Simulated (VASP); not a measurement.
Crystal: Si.

```
CELL_PARAMETERS angstrom
0.00000 2.72212 2.72212
2.72212 0.00000 2.72212
2.72212 2.72212 0.00000
ATOMIC_POSITIONS crystal
Si 0.25000 0.25000 0.25000
Si 0.00000 0.00000 0.00000
```

Program: VASP 6.6.1. Alike in all runs: task single point; potentials or basis VASP PAW PBE potentials, release 64 (Si); no spin polarisation; cell as given; smearing gaussian 0.01 eV.

**Question.** Order these runs on this cell by their pressure, lowest first.
A. level r2SCAN; k mesh 2 × 2 × 2; cutoff (eV) 550
B. level r2SCAN; k mesh 4 × 4 × 4; cutoff (eV) 550
C. level PBE-based screened hybrid with 50 % exact exchange; k mesh 4 × 4 × 4; cutoff (eV) 400; grid for exact exchange (PRECFOCK) Normal; share of exact exchange 0.5; screening parameter 0.3 1/Å

**Answer.** C (-1.3 GPa), B (0.4 GPa), A (7.4 GPa).

Caveats: all runs use coarse meshes; the PAW data sets were made with another functional, which shifts forces and pressure a little.

Time and hardware: 3 timed runs behind this (inputs of 2 atoms) took 14 to 92 s of wall time each, on one MPI rank of AMD EPYC (Zen 3) or Intel Xeon 8481C. Launch command: `mpirun -np 1 vasp_std > vasp.out`. The hosts were shared, so the times are rough.
